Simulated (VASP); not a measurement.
Input of a VASP 6.6.1 run:

File INCAR:

```
ALGO     = Normal         # electronic algorithm
EDIFF    = 1E-6           # SCF threshold, eV
ENCUT    = 500            # plane-wave cutoff, eV
GGA      = CA             # functional
GGA_COMPAT= F            
ISIF     = 2              # what is computed and relaxed
ISMEAR   = -1             # smearing method
LASPH    = T              # aspherical terms in the spheres
LCHARG   = F              # write CHGCAR
LREAL    = F              # projectors in reciprocal space
LWAVE    = F              # write WAVECAR
NBANDS   = 19             # bands
NELM     = 120            # most SCF steps
PREC     = Accurate       # precision mode
SIGMA    = 0.1            # smearing width, eV
```

File KPOINTS:

```
k-points
0
Gamma
  9 9 5
```

File POSCAR:

```
Ti
1.0
    2.7370969694      0.0000000000      0.0000000000
   -1.3685484847      2.3703955081      0.0000000000
    0.0000000000      0.0000000000      4.3708712957
Ti
2
Direct
    0.3333333333      0.6666666667      0.2500000000
    0.6666666667      0.3333333333      0.7500000000
```

Potentials or basis: VASP PAW LDA potentials, release 64 (Ti_sv).

Run with:

```bash
$ cat potpaw_LDA.64/Ti_sv/POTCAR > POTCAR
$ mpirun -np 1 vasp_std > vasp.out
```

(1) What does it give for the band gap on the k mesh?

(2) What does it give for the pressure?

Results:

(1) zero (bands 12 and 13 overlap by 1.12 eV).

(2) 19.6 GPa.

Caveat: the cell stands under pressure.

The LDA single point behind this (2 atoms in its input) took 17 s of wall time on one MPI rank of AMD EPYC 7R43 (Zen 3). The host was shared with other jobs.
